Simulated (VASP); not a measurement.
# N (Im-3m) in VASP: further runs

N is run at these levels: r2SCAN; tasks: single point.

Program: VASP 6.6.1. These are calculated values, not measurements. Logs are shortened: lines on timing, memory, paths and dates and some standing lists are left out, and cuts for length are marked.

## Step 1: The cell of the first run

The structure is cubic, space group Im-3m (No. 229). Conventional cell: a = 2.404 Å, b = 2.404 Å, c = 2.404 Å, α = 90.00°, β = 90.00°, γ = 90.00°. Within 2.8 Å of N (site symmetry m-3m) lie 14 N at 2.08 to 2.40 Å.

## Step 2: Single point, r2SCAN (functional r2scan, volume scaled by 0.96)

POSCAR

```
N
1.0
   -1.2020484604      1.2020484604      1.2020484604
    1.2020484604     -1.2020484604      1.2020484604
    1.2020484604      1.2020484604     -1.2020484604
N
1
Direct
    0.0000000000      0.0000000000      0.0000000000
```

INCAR.step1

```
SYSTEM = N
ALGO = Normal ; EDIFF = 1E-5
ENCUT = 660 ; GGA = PE
GGA_COMPAT = .FALSE. ; ISMEAR = -1
LASPH = .TRUE. ; LCHARG = .FALSE.
LREAL = .FALSE. ; LWAVE = .TRUE.
NBANDS = 8 ; NELM = 120
PREC = Accurate ; SIGMA = 0.05
```

INCAR.step2

```
SYSTEM = N
ALGO = Normal ; EDIFF = 1E-6
ENCUT = 660 ; GGA_COMPAT = .FALSE.
ISIF = 2 ; ISMEAR = -1
ISTART = 1 ; LASPH = .TRUE.
LCHARG = .FALSE. ; LMIXTAU = .TRUE.
LREAL = .FALSE. ; LWAVE = .FALSE.
METAGGA = R2SCAN ; NBANDS = 8
NELM = 120 ; PREC = Accurate
SIGMA = 0.05
```

KPOINTS

```
k-points
0
G
  16 16 16
  0 0 0
```

Potentials or basis: VASP PAW PBE potentials, release 64 (N).

Started as:

```bash
> cat potpaw_PBE.64/N/POTCAR > POTCAR
> cp INCAR.step1 INCAR
> mpirun -np 1 vasp_std > vasp.out
> cp INCAR.step2 INCAR
> mpirun -np 1 vasp_std > vasp.out
```

OUTCAR:

```text
SYSTEM = N
   EDIFF = 1E-6
   ENCUT = 660
   ISIF = 2
   ISMEAR = -1
   ISTART = 1
   LASPH = .TRUE.
   LREAL = .FALSE.
   METAGGA = R2SCAN
   NELM = 120
   PREC = Accurate

 ion  position               nearest neighbor table
   1  0.000  0.000  0.000-

  LATTYP: Found a body centered cubic cell.
 ALAT       =     2.4040969208

  Lattice vectors:

 A1 = (  -1.2020484604,   1.2020484604,   1.2020484604)
 A2 = (   1.2020484604,  -1.2020484604,   1.2020484604)
 A3 = (   1.2020484604,   1.2020484604,  -1.2020484604)

Analysis of symmetry for initial positions (statically):
=====================================================================
 Subroutine PRICEL returns:
 Original cell was already a primitive cell.

 Routine SETGRP: Setting up the symmetry group for a
 body centered cubic supercell.

 Subroutine GETGRP returns: Found 48 space group operations
 (whereof 48 operations were pure point group operations)
 out of a pool of 48 trial point group operations.

The static configuration has the point symmetry O_h .

Analysis of symmetry for dynamics (positions and initial velocities):
=====================================================================
 Subroutine PRICEL returns:
 Original cell was already a primitive cell.

 Routine SETGRP: Setting up the symmetry group for a
 body centered cubic supercell.

 Subroutine GETGRP returns: Found 48 space group operations
 (whereof 48 operations were pure point group operations)
 out of a pool of 48 trial point group operations.

The dynamic configuration has the point symmetry O_h .

 Subroutine INISYM returns: Found 48 space group operations
 (whereof 48 operations are pure point group operations),
 and found     1 'primitive' translations

----------------------------------------------------------------------------------------

                                     Primitive cell

  volume of cell :       6.9475

  direct lattice vectors                    reciprocal lattice vectors
    -1.202048460  1.202048460  1.202048460     0.000000000  0.415956608  0.415956608
     1.202048460 -1.202048460  1.202048460     0.415956608  0.000000000  0.415956608
     1.202048460  1.202048460 -1.202048460     0.415956608  0.415956608  0.000000000

  length of vectors
     2.082009007  2.082009007  2.082009007     0.588251476  0.588251476  0.588251476

  position of ions in fractional coordinates (direct lattice)
     0.000000000  0.000000000  0.000000000

  ion indices of the primitive-cell ions
   primitive index   ion index
                 1           1

----------------------------------------------------------------------------------------

 KPOINTS: k-points

Automatic generation of k-mesh.
 Grid dimensions read from file:
 generate k-points for:   16   16   16

 Generating k-lattice:

  Cartesian coordinates                     Fractional coordinates (reciprocal lattice)
     0.000000000  0.025997288  0.025997288     0.062500000  0.000000000  0.000000000
     0.025997288  0.000000000  0.025997288     0.000000000  0.062500000  0.000000000
     0.025997288  0.025997288  0.000000000     0.000000000  0.000000000  0.062500000

  Length of vectors
     0.036765717  0.036765717  0.036765717

  Shift w.r.t. Gamma in fractional coordinates (k-lattice)
     0.000000000  0.000000000  0.000000000

 Subroutine IBZKPT returns following result:
 ===========================================

 Found    145 irreducible k-points:

 Following reciprocal coordinates:
            Coordinates               Weight
  0.000000  0.000000  0.000000      1.000000
  0.062500  0.000000  0.000000     12.000000
  0.125000  0.000000  0.000000     12.000000
  0.187500  0.000000  0.000000     12.000000
  0.250000  0.000000  0.000000     12.000000
  0.312500  0.000000  0.000000     12.000000
[... 16 lines left out ...]
  0.187500  0.187500  0.000000     24.000000
  0.250000  0.187500  0.000000     48.000000
 [... further k-points ...]
   k-points           NKPTS =    145   k-points in BZ     NKDIM =    145   number of bands    NBANDS=      8
   number of dos      NEDOS =    301   number of ions     NIONS =      1
   total plane-waves  NPLWV =   5832
   dimension x,y,z NGX =    18 NGY =   18 NGZ =   18
   dimension x,y,z NGXF=    36 NGYF=   36 NGZF=   36
   ions per type =               1
   NGX,Y,Z   is equivalent  to a cutoff of  14.37, 14.37, 14.37 a.u.
   NGXF,Y,Z  is equivalent  to a cutoff of  28.75, 28.75, 28.75 a.u.
 SYSTEM =  N
   PREC   = accura    normal or accurate (medium, high low for compatibility)
   ISTART =      1    job   : 0-new  1-cont  2-samecut
   ICHARG =      0    charge: 1-file 2-atom 10-const
   ISPIN  =      1    spin polarized calculation?
   LNONCOLLINEAR =      F non collinear calculations
   LSORBIT =      F    spin-orbit coupling
   LASPH  =      T    aspherical Exc in radial PAW
   ENCUT  =  660.0 eV  48.51 Ry    6.96 a.u.   4.36  4.36  4.36*2*pi/ulx,y,z
   NELM   =    120;   NELMIN=  2; NELMDL=  0     # of ELM steps
   EDIFF  = 0.1E-05   stopping-criterion for ELM
   LREAL  =      F    real-space projection
   EDIFFG = 0.1E-04   stopping-criterion for IOM
   NSW    =      0    number of steps for IOM
   IBRION =     -1    ionic relax: 0-MD 1-quasi-New 2-CG
   NFREE  =      0    steps in history (QN), initial steepest desc. (CG)
   ISIF   =      2    stress and relaxation
   ISYM   =      2    0-nonsym 1-usesym 2-fastsym
   POTIM  = 0.5000    time-step for ionic-motion
   TEBEG  =    0.0;   TEEND  =   0.0 temperature during run
   PSTRESS=    0.0 pullay stress
   NELECT =       5.0000    total number of electrons
   NUPDOWN=      -1.0000    fix difference up-down
   EMIN   =  10.00;   EMAX   =-10.00  energy-range for DOS
   EFERMI =   0.00;   METHOD = LEGACY
   ISMEAR =    -1;   SIGMA  =   0.05  broadening in eV -4-tet -1-fermi 0-gaus
   EFERMI_NEDOS =   21; number of points for ismear=-14 and -15
   IALGO  =     38    algorithm
   IMIX   =      4    mixing-type and parameters
     AMIX     =   0.40;   BMIX     =  1.00
     AMIX_MAG =   1.60;   BMIX_MAG =  1.00
  volume/ion in A,a.u.               =       6.95        46.88
  Fermi-wavevector in a.u.,A,eV,Ry     =   1.467088  2.772394 29.284465  2.152347
  Thomas-Fermi vector in A             =   2.582748
   LORBIT       =      0    0 simple, 1 ext, 2 COOP (PROOUT), +10 PAW based schemes
   METAGGA = R2SCAN    functional components
   LHFCALC =     F    Hartree Fock is set to
   AEXX    =    0.0000 exact exchange contribution
   IVDW    =     0    specifies the selected vdW correction
   LEPSILON=     F    determine dielectric tensor
   LRPA    =     F    only Hartree local field effects (RPA)
 non-spin polarized calculation
  energy-cutoff  :      660.00
  volume of cell :        6.95
 maximum number of plane-waves:       277
 NGX is ok and might be reduce to    18
   NGX =  9   NGY =  9   NGZ =  9

 number of electron       5.0000000 magnetization

 Free energy of the ion-electron system (eV)
  ---------------------------------------------------
  ext. energy  EPLUGINS =         0.00000000
  ---------------------------------------------------
  free energy    TOTEN  =        -4.62781994 eV

  energy without entropy =       -4.62389071  energy(sigma->0) =       -4.62585533

 E-fermi :   6.1826     XC(G=0): -13.9636

 val. band max:        6.1660161414   @ k =  -0.3125   0.3125   0.2500
 cond. band min:       6.2193276574   @ k =  -0.3750   0.4375   0.1250
 fundamental gap:      0.0533115160
 Fermi energy:         6.1825976203

 k-point     1 :       0.0000    0.0000    0.0000
  band No.  band energies     occupation
      1     -15.8755      2.00000
      2      11.2121      0.00000
      3      11.2121      0.00000
      4      11.2121      0.00000
      5      33.9359      0.00000
      6      42.1174      0.00000
      7      42.1174      0.00000
      8      42.1174      0.00000

 k-point     2 :       0.0625    0.0000    0.0000
  band No.  band energies     occupation
      1     -15.7075      2.00000
      2      10.8097      0.00000
      3      11.0476      0.00000
      4      11.1854      0.00000
      5      34.0849      0.00000
      6      40.9662      0.00000
      7      41.0488      0.00000
      8      42.6367      0.00000

 k-point     3 :       0.1250    0.0000    0.0000
  band No.  band energies     occupation
      1     -15.2058      2.00000
      2       9.6538      0.00000
      3      10.5975      0.00000
      4      11.1080      0.00000
      5      34.3630      0.00000
      6      38.1130      0.00000
      7      39.0152      0.00000
      8      44.1457      0.00000

 k-point     4 :       0.1875    0.0000    0.0000
  band No.  band energies     occupation
      1     -14.3776      2.00000
      2       7.8774      0.00000
      3       9.9686      0.00000
      4      10.9895      0.00000
      5      33.6625      0.00000
      6      36.4914      0.00000
      7      36.9926      0.00000
      8      44.0081      0.00000

 k-point     5 :       0.2500    0.0000    0.0000
  band No.  band energies     occupation
      1     -13.2379      2.00000
      2       5.6594      1.99994
      3       9.2844      0.00000
      4      10.8454      0.00000
      5      31.6483      0.00000
      6      35.2465      0.00000
      7      36.8498      0.00000
      8      43.8214      0.00000

 k-point     6 :       0.3125    0.0000    0.0000
  band No.  band energies     occupation
      1     -11.8163      2.00000
      2       3.1978      2.00000
      3       8.6516      0.00000
      4      10.6972      0.00000
      5      29.8855      0.00000
      6      33.8562      0.00000
      7      37.5633      0.00000
      8      44.1308      0.00000

 k-point     7 :       0.3750    0.0000    0.0000
  band No.  band energies     occupation
      1     -10.1793      2.00000
      2       0.7068      2.00000
      3       8.1492      0.00000
      4      10.5687      0.00000
      5      28.6402      0.00000
      6      32.8512      0.00000
      7      38.2247      0.00000
      8      44.8074      0.00000

 k-point     8 :       0.4375    0.0000    0.0000
  band No.  band energies     occupation
      1      -8.5272      2.00000
      2      -1.5023      2.00000
      3       7.8286      0.00000
      4      10.4814      0.00000
      5      27.9095      0.00000
      6      32.2445      0.00000
      7      38.6868      0.00000
      8      45.5725      0.00000

 k-point     9 :       0.5000    0.0000    0.0000
  band No.  band energies     occupation
      1      -7.6353      2.00000
      2      -2.5873      2.00000
      3       7.7187      0.00000
      4      10.4506      0.00000
      5      27.6692      0.00000
      6      32.0418      0.00000
      7      38.8532      0.00000
      8      45.9370      0.00000

 k-point    10 :       0.0625    0.0625    0.0000
  band No.  band energies     occupation
      1     -15.3726      2.00000
      2      10.0343      0.00000
      3      10.8334      0.00000
      4      11.0340      0.00000
      5      34.3313      0.00000
      6      38.9886      0.00000
      7      39.4396      0.00000
      8      43.6784      0.00000
[... 78 lines left out ...]
 k-point    18 :       0.1875    0.1250    0.0000
  band No.  band energies     occupation
      1     -12.7570      2.00000
      2       5.4047      2.00000
      3       8.5971      0.00000
      4      10.3098      0.00000
      5      32.3953      0.00000
      6      33.9250      0.00000
      7      36.5549      0.00000
      8      43.8375      0.00000

 k-point    19 :       0.2500    0.1250    0.0000
  band No.  band energies     occupation
      1     -11.3527      2.00000
      2       3.2665      2.00000
      3       7.6886      0.00000
      4      10.0903      0.00000
      5      30.8183      0.00000
      6      33.3679      0.00000
      7      36.9252      0.00000
      8      44.4207      0.00000

 k-point    20 :       0.3125    0.1250    0.0000
  band No.  band energies     occupation
      1      -9.7442      2.00000
      2       0.9869      2.00000
      3       6.9987      0.00000
      4       9.9105      0.00000
      5      29.7199      0.00000
      6      32.9237      0.00000
      7      37.3642      0.00000
      8      45.1258      0.00000

 k-point    21 :       0.3750    0.1250    0.0000
  band No.  band energies     occupation
      1      -8.1403      2.00000
      2      -1.0828      2.00000
      3       6.5756      0.00077
      4       9.7910      0.00000
      5      29.0768      0.00000
      6      32.6457      0.00000
      7      37.7183      0.00000
      8      45.7371      0.00000

 k-point    22 :       0.4375    0.1250   -0.0000
  band No.  band energies     occupation
      1      -7.2935      2.00000
      2      -2.0954      2.00000
      3       6.4335      0.01316
      4       9.7491      0.00000
      5      28.8653      0.00000
      6      32.5513      0.00000
      7      37.8567      0.00000
      8      45.9894      0.00000

 k-point    23 :       0.1875    0.1875    0.0000
  band No.  band energies     occupation
      1     -11.5043      2.00000
      2       3.9147      2.00000
      3       7.2990      0.00000
      4       9.9697      0.00000
      5      32.0866      0.00000
      6      32.5793      0.00000
      7      36.7422      0.00000
      8      44.3920      0.00000

 k-point    24 :       0.2500    0.1875    0.0000
  band No.  band energies     occupation
      1     -10.0165      2.00000
      2       2.1666      2.00000
      3       6.0823      1.76273
      4       9.7127      0.00000
      5      31.1662      0.00000
      6      32.4544      0.00000
      7      36.8465      0.00000
      8      45.2429      0.00000

 [... further k-points ...]
[... 5 lines left out ...]
  --------------------------------------------------------------------------------------
  -------------------------------------------------------------------------------------
  Total        0.2596137      0.2596137      0.2596137      0.0000000      0.0000000     -0.0000000
  in kB       59.8704106     59.8704106     59.8704106      0.0000000      0.0000000     -0.0000000
  external PRESSURE =      59.8704106 kB  Pullay stress =       0.0000000 kB

 VOLUME and BASIS-vectors are now :
 -----------------------------------------------------------------------------
  energy-cutoff  :      660.00
  volume of cell :        6.95
      direct lattice vectors                 reciprocal lattice vectors
    -1.202048460  1.202048460  1.202048460     0.000000000  0.415956608  0.415956608
     1.202048460 -1.202048460  1.202048460     0.415956608  0.000000000  0.415956608
     1.202048460  1.202048460 -1.202048460     0.415956608  0.415956608  0.000000000

 POSITION                                       TOTAL-FORCE (eV/Angst)
 -----------------------------------------------------------------------------------
      0.00000      0.00000      0.00000         0.000000      0.000000      0.000000
 -----------------------------------------------------------------------------------
    total drift:                                0.000000     -0.000000      0.000000

  FREE ENERGIE OF THE ION-ELECTRON SYSTEM (eV)
  ---------------------------------------------------
  free  energy   TOTEN  =        -4.6278199437 eV

  energy  without entropy=       -4.6238907125  energy(sigma->0) =       -4.62585533
```

Run time: 54 s. Hardware: 1 thread of Intel Xeon 8259CL, shared host; peak memory 0.12 GiB.

What came out:

| Property | Result |
| --- | --- |
| Free energy | -4.6278 eV |
| Pressure | 6.0 GPa |

Levels at points of the mesh, in eV from the Fermi level:
| k point | band 1 | band 2 | band 3 | band 4 | band 5 | band 6 | band 7 | band 8 |
| --- | --- | --- | --- | --- | --- | --- | --- | --- |
| (0.00, 0.00, 0.00) | -22.06 | 5.03 | 5.03 | 5.03 | 27.75 | 35.93 | 35.93 | 35.93 |
| (0.50, 0.00, 0.00) | -13.82 | -8.77 | 1.54 | 4.27 | 21.49 | 25.86 | 32.67 | 39.75 |
| (0.50, 0.50, 0.50) | -8.25 | -3.06 | -3.06 | -3.06 | 15.46 | 15.46 | 42.20 | 42.20 |

Caveat: the PAW data sets were made with another functional, which shifts forces and pressure a little.

[end of part 1 of 2]
